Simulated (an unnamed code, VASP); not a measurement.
**WSe3: VASP beside the unnamed code**

```xyz
4
Lattice="5.1764 0.0000 0.0000 0.0000 5.1764 0.0000 0.0000 0.0000 5.1764" Properties=species:S:1:pos:R:3 pbc="T T T"
W     0.0000    0.0000    0.0000
Se    0.0000    0.0000    2.5882
Se    0.0000    2.5882    0.0000
Se    2.5882    0.0000    0.0000
```

Alike in both runs: task relaxation of cell and atoms; functional PBE; k mesh 8 × 8 × 8; occupations gaussian, width 0.1 eV; no spin polarisation.

|  | VASP | unnamed code |
| --- | --- | --- |
| version | VASP 6.6.1 | unnamed code |
| potentials or method | VASP PAW PBE potentials, release 64 (W_sv, Se) | scalar-relativistic, plane waves, PAW |
| plane-wave cutoff (eV) | 600 | 420 |
| valence electrons in the cell | 32 | 62 |

|  | VASP | unnamed code | unnamed code less VASP |
| --- | --- | --- | --- |
| gap on the k mesh at the Fermi level, each at its own relaxed structure (eV) | none | none | - |
| relaxed volume (Å³/atom) | 30.23 | 30.18 | -0.045 |
| relaxed length of the cell vector where the two differ most in proportion (Å) | 4.945 | 4.943 | -0.0024 |

A gap of «none» marks a metal or a gap that the smearing closes. VASP's potentials hold 32 valence electrons a cell and the unnamed code's 62, so a difference there can come from the potentials and not from the codes.

Neither program's run includes spin-orbit coupling.

Run times:

|  | VASP | unnamed code |
| --- | --- | --- |
| wall time | not given | 27 s |
| run on | 1 core | 2 threads |
| processor | Intel Xeon 6975P-C (Granite Rapids) | Arm Neoverse V1 |
| launch command | `mpirun -np 1 vasp_std > vasp.out` | `dft run input.yaml --threads 2 --pin off --max-ram 7168MiB --backend cpu --events-out ev --progress --plain --runs-dir out` |

Each run was timed once on a shared host, so it is rough. The unnamed code's time covers its whole relaxation, of 5 steps. The unnamed code was a development build. These times show the scale of the cost.
